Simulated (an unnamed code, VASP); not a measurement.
## Two plane-wave programs on GaB3As4

INCAR

```
  PREC = Accurate
  ENCUT = 520
  EDIFF = 1E-6
  ISMEAR = -1
  SIGMA = 0.02
  LREAL = F
  LASPH = T
  NELM = 150
  ALGO = Normal
  ISIF = 2
  LWAVE = F
  LCHARG = F
  MAGMOM = 0 0 0 0 0 0 0 0 0 0 0 0 0 0 0 0 0 0 0 0 0 0 0 0
  LORBIT = 11
  LSORBIT = T
  GGA_COMPAT = F
  LORBMOM = T
  GGA = PE
  NBANDS = 60
```

File KPOINTS:

```
regular mesh
0
Gamma
  8 4 4
```

The input POSCAR:

```
GaB3As4
1.0
    3.5308646951      0.0000000000      0.0000000000
    0.0000000000      3.5595955730      5.0560092075
    0.0000000000     -3.5595955730      5.0560092075
B Ga As
3 1 4
Direct
    0.0000000000     -0.0024527512     -0.0024527512
    0.5000000000     -0.0036645834      0.5052892490
    0.5000000000      0.5052892490     -0.0036645834
    0.0000000000      0.4986556321      0.4986556321
    0.5000000000      0.1239759290      0.1239759290
    0.0000000000      0.1001514231      0.6342077006
    0.0000000000      0.6342077006      0.1001514231
    0.5000000000      0.6438374007      0.6438374007
```

Input for the unnamed code:

```yaml
crystal:
  lattice:
    - [3.5308646951, 0.0, 0.0]
    - [0.0, 3.559595573, 5.0560092075]
    - [0.0, -3.559595573, 5.0560092075]
  atoms:
    - { symbol: B, position: [0.0, -0.0024527512, -0.0024527512] }
    - { symbol: B, position: [0.5, -0.0036645834, 0.505289249] }
    - { symbol: B, position: [0.5, 0.505289249, -0.0036645834] }
    - { symbol: Ga, position: [0.0, 0.4986556321, 0.4986556321] }
    - { symbol: As, position: [0.5, 0.123975929, 0.123975929] }
    - { symbol: As, position: [0.0, 0.1001514231, 0.6342077006] }
    - { symbol: As, position: [0.0, 0.6342077006, 0.1001514231] }
    - { symbol: As, position: [0.5, 0.6438374007, 0.6438374007] }
kpoints:
  mp_grid: { grid: [8, 4, 4] }
  band_path:
    path:
      - [0.0, 0.0, 0.0]
      - [0.0, 0.5, 0.5]
      - [0.0, 0.6260845061, 0.3739154939]
      - [0.0, 0.3739154939, -0.3739154939]
      - [0.5, 0.0, 0.0]
      - [0.5, 0.3739154939, -0.3739154939]
      - [0.5, 0.6260845061, 0.3739154939]
      - [0.5, 0.5, 0.5]
      - [0.0, 0.5, 0.0]
    npoints: 1
hamiltonian:
  xc: pbe
scf:
  occupations: { method: fermi_dirac, width: 0.02 }
  n_extra_bands: 12
magnetization:
  noncollinear: true
  spin_orbit: true
output:
  forces: true
  stress: true
  eigenvalues: true
```

Alike in both runs: task single point; functional PBE; k mesh 8 × 4 × 4; occupations fermi-dirac, width 0.02 eV; non-collinear spin, spin-orbit coupling.

|  | VASP | unnamed code |
| --- | --- | --- |
| version | VASP 6.6.1 | unnamed code |
| potentials or method | VASP PAW PBE potentials, release 64 (B, Ga_d, As) | plane waves, PAW |
| plane-wave cutoff (eV) | 520 | 420 |
| valence electrons in the cell | 42 | 82 |

The unnamed code gave:

```
pressure (GPa)                                                : 2.3
traceless stress, the component that is largest in VASP (GPa) : -0.17
rms of the force components (eV/Å)                            : 0.078
```

Problem. Estimate VASP's values.

Solution. Pressure (GPa): 2.7; traceless stress, the component that is largest in VASP (GPa): -0.18; rms of the force components (eV/Å): 0.075.

Atom by atom the forces differ by 0.012 eV/Å (rms over components). With one functional, cell and mesh, what is left measures potentials, basis and numerics. VASP's potentials hold 42 valence electrons a cell and the unnamed code's 82, so a difference there can come from the potentials and not from the codes.

Time and hardware:

- unnamed code: 75 s of wall time on 4 threads of an Intel Xeon at 2.5 GHz (Skylake/Cascade Lake), started by `dft run input.yaml --threads 4 --pin off --max-ram 6451MiB --backend cpu --events-out ev --progress --plain --runs-dir out`.

Each time is that of a single run on a shared host, so it is rough. A time includes anything else that the run computed. The unnamed code was a development build.
